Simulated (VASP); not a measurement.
Set up this calculation in VASP 6.6.1, as the native input.

```yaml
Task: single point
Functional: PBE
Potentials_or_basis: VASP PAW PBE potentials, release 64 (Ag)
Cutoff: 520 eV
k_mesh: 18 × 18 × 18
Occupations: gaussian, width 0.1 eV
Spin: no spin polarisation
Dipole_correction: no
Further_INCAR_settings: ALGO = Normal; EDIFF = 1e-07; NBANDS = 12
```

The structure of Ag lies in POSCAR:

```
Ag
1.0
   -1.6517355183      1.6517355183      1.6517355183
    1.6517355183     -1.6517355183      1.6517355183
    1.6517355183      1.6517355183     -1.6517355183
Ag
1
Direct
    0.0000000000      0.0000000000      0.0000000000
```

This isn't the form of Ag at room conditions, which is fcc.

These files were run (other wordings do the same):

INCAR

```
PREC = Accurate ; ENCUT = 520
EDIFF = 1E-7 ; ISMEAR = 0
SIGMA = 0.1 ; LREAL = F
LASPH = T ; NELM = 100
ALGO = Normal ; ISIF = 2
LWAVE = F ; LCHARG = T
GGA = PE ; LELF = T
LVHAR = T ; NBANDS = 12
```

KPOINTS

```
regular mesh
0
Gamma
  18 18 18
```

Potentials or basis: VASP PAW PBE potentials, release 64 (Ag).

Run with:

```bash
$ cat potpaw_PBE.64/Ag/POTCAR > POTCAR
$ mpirun -np 1 vasp_std > vasp.out
```

It gave:

The pressure is -0.1 GPa and the band gap on the k mesh is zero (an odd number of electrons rules out a gap without spin polarisation).

Wall time 43 s on 1 thread of Intel Xeon 8259CL, with other jobs on the host, peak memory 0.17 GiB.
